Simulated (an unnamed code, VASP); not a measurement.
# Ga7PdN8 in VASP and in the unnamed code

```
CELL_PARAMETERS angstrom
6.38000 0.00000 0.00000
-3.19000 5.52524 0.00000
0.00000 0.00000 5.18900
ATOMIC_POSITIONS crystal
Pd 0.33333 0.16667 0.99707
Ga 0.33679 0.66839 0.00139
Ga 0.83161 0.16321 0.00139
Ga 0.83161 0.66839 0.00139
Ga 0.16454 0.33546 0.49746
Ga 0.16454 0.82908 0.49746
Ga 0.67092 0.33546 0.49746
Ga 0.66667 0.83333 0.49863
N 0.33333 0.16667 0.40378
N 0.33493 0.66746 0.37387
N 0.83254 0.16507 0.37387
N 0.83254 0.66746 0.37387
N 0.15514 0.34486 0.86953
N 0.15514 0.81029 0.86953
N 0.68971 0.34486 0.86953
N 0.66667 0.83333 0.87378
```

Alike in both runs: task single point; functional PBEsol; k mesh 3 × 3 × 3; occupations gaussian, width 0.05 eV; collinear spin.

|  | VASP | unnamed code |
| --- | --- | --- |
| version | VASP 6.6.1 | unnamed code |
| potentials or method | VASP PAW PBE potentials, release 64 (Pd, Ga_d, N) | scalar-relativistic, plane waves, PAW |
| plane-wave cutoff (eV) | 520 | 420 |
| valence electrons in the cell | 141 | 149 |

The unnamed code gave:

- gap on the k mesh at the Fermi level (eV): none
- pressure (GPa): 3.4
- traceless stress, the component that is largest in VASP (GPa): -0.86
- rms of the force components (eV/Å): 0.154
- net moment per atom (μB): 0.00

Task: Which values does VASP return?

Result: gap on the k mesh at the Fermi level (eV): none; pressure (GPa): 3.1; traceless stress, the component that is largest in VASP (GPa): -0.83; rms of the force components (eV/Å): 0.154; net moment per atom (μB): 0.00.

VASP's potentials were made for PBE, not for PBEsol. Atom by atom the forces differ by 0.006 eV/Å (rms over components). A gap of «none» marks a metal or a gap that the smearing closes. VASP's potentials hold 141 valence electrons a cell and the unnamed code's 149, so a difference there can come from the potentials and not from the codes. The unnamed code's warnings: seeded moment not kept.

The k mesh is coarse, so the values compare programs but aren't converged.

How long it took:

- unnamed code: 17 s of wall time on 4 threads of an Arm Neoverse V2, started by `dft run input.yaml --threads 4 --pin off --max-ram 8192MiB --backend cpu --events-out ev --progress --plain --runs-dir out`.

Each time is that of a single run on a host shared with other jobs, which can slow it. A time includes anything else that the run computed. The unnamed code was a development build.
